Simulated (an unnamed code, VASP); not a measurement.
# Li2Ge3S2: VASP beside the unnamed code

```
CELL_PARAMETERS angstrom
4.33406 0.00631 -0.03522
2.15373 -9.01120 -0.07479
0.05487 -0.04224 -6.69325
ATOMIC_POSITIONS crystal
S 0.43249 0.08872 0.73681
S 0.59718 0.90702 0.25581
S 0.64083 0.68576 0.73804
S 0.33296 0.30877 0.23095
Ge 0.03386 0.88097 0.91021
Ge 0.94615 0.11218 0.42026
Ge 0.96186 0.11791 0.09254
Ge 0.05564 0.86734 0.54119
Ge 0.30900 0.45011 0.75226
Ge 0.72439 0.55469 0.24477
Li 0.19205 0.62912 0.44496
Li 0.77585 0.37513 0.95253
Li 0.80805 0.38269 0.56153
Li 0.18160 0.62168 0.07915
```

Alike in both runs: task single point; functional revPBE; k mesh 4 × 2 × 3; occupations fermi-dirac, width 0.0179 eV; no spin polarisation.

```csv
,VASP,unnamed code
version,VASP 6.6.1,unnamed code
potentials or method,"VASP PAW PBE potentials, release 64 (S, Ge_d, Li_sv), cutoff 750 eV",PAW plane waves
valence electrons in the cell,120,120
```

|  | VASP | unnamed code | unnamed code less VASP |
| --- | --- | --- | --- |
| pressure (GPa) | 3.8 | 3.8 | +0.08 |
| traceless stress, the component that is largest in VASP (GPa) | -7.25 | -7.27 | -0.018 |
| rms of the force components (eV/Å) | 0.872 | 0.875 | +0.0031 |

VASP's potentials were made for PBE, not for revPBE. Atom by atom the forces differ by 0.006 eV/Å (rms over components).

The k mesh is coarse, so the values compare programs but aren't converged.
